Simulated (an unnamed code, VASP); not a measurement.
# Two plane-wave programs on In2Se3

```
In Se
1.0
     2.30988   -4.06764    0.00000
     2.30988    4.06764    0.00000
     0.00000    0.00000    7.23813
In Se
2 3
Cartesian
  0.0000 0.0000 0.0000
  0.0000 0.0000 3.6191
  2.3099 0.0000 3.6191
  2.3099 2.0004 3.6191
  2.3099 -2.0004 3.6191
```

Alike in both runs: task single point; functional PBE; k mesh 4 × 4 × 4; occupations gaussian, width 0.1 eV; no spin polarisation.

|  | VASP | unnamed code |
| --- | --- | --- |
| version | VASP 6.6.1 | unnamed code |
| potentials or method | VASP PAW PBE potentials, release 64 (In_d, Se), cutoff 520 eV | scalar-relativistic, plane waves, PAW |
| valence electrons in the cell | 44 | 74 |

The unnamed code gave:

```
gap on the k mesh at the Fermi level (eV) : none
rms of the force components (eV/Å)        : 0.317
```

Which values does VASP return?

gap on the k mesh at the Fermi level (eV): none; rms of the force components (eV/Å): 0.421.

Atom by atom the forces differ by 0.105 eV/Å (rms over components). A gap of «none» marks a metal or a gap that the smearing closes. VASP's potentials hold 44 valence electrons a cell and the unnamed code's 74, so a difference there can come from the potentials and not from the codes.

The k mesh is coarse, so the values compare programs but aren't converged.

Run times:

- unnamed code: 6.6 s of wall time on 1 thread of an Intel Xeon Platinum 8223CL (Skylake/Cascade Lake), started by `dft run input.yaml --threads 1 --pin off --max-ram 2560MiB --backend cpu --events-out ev --progress --plain --runs-dir out`.

Each time is that of a single run on a host shared with other jobs, which can slow it. A time includes anything else that the run computed. The unnamed code was a development build. These times show the scale of the cost.
